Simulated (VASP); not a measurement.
Runs of VASP 6.6.1 on Bi. Symmetry: R-3m, No. 166, trigonal system. The conventional cell has a = 4.535 Å, b = 4.535 Å, c = 12.350 Å, α = 90.00°, β = 90.00°, γ = 120.00°. Bi (site symmetry 3m) has 6 Bi at 3.07 to 3.63 Å within 4.0 Å. 

```csv
smearing,pressure (GPa),largest force (eV/Å)
fermi-dirac 0.2 eV,0.0,0.03
gaussian 0.01 eV,0.0,-
fermi-dirac 0.6 eV,(a),0.43
fermi-dirac 0.3 eV,0.1,0.10
fermi-dirac 1 eV,4.0,0.83
```

Alike in all rows: task single point; level r2SCAN; potentials or basis VASP PAW PBE potentials, release 64 (Bi_d); no spin polarisation; cell as given; k mesh 9 × 9 × 9; cutoff (eV) 520.

Q: Estimate the missing entries.

A: (a) 1.2.

Caveats: the PAW data sets were made with another functional, which shifts forces and pressure a little; so wide a smearing shifts energies and pressures (at least some runs); the cell stands under pressure (at least some runs).

Time and hardware: 5 timed runs behind this (r2SCAN single point; inputs of 2 atoms) took 4.4 to 5.1 min of wall time each (median 5 min), on one MPI rank of Intel Xeon Platinum 8488C (Sapphire Rapids). Launch command: `mpirun -np 1 vasp_std > vasp.out`. The hosts were shared with other jobs.
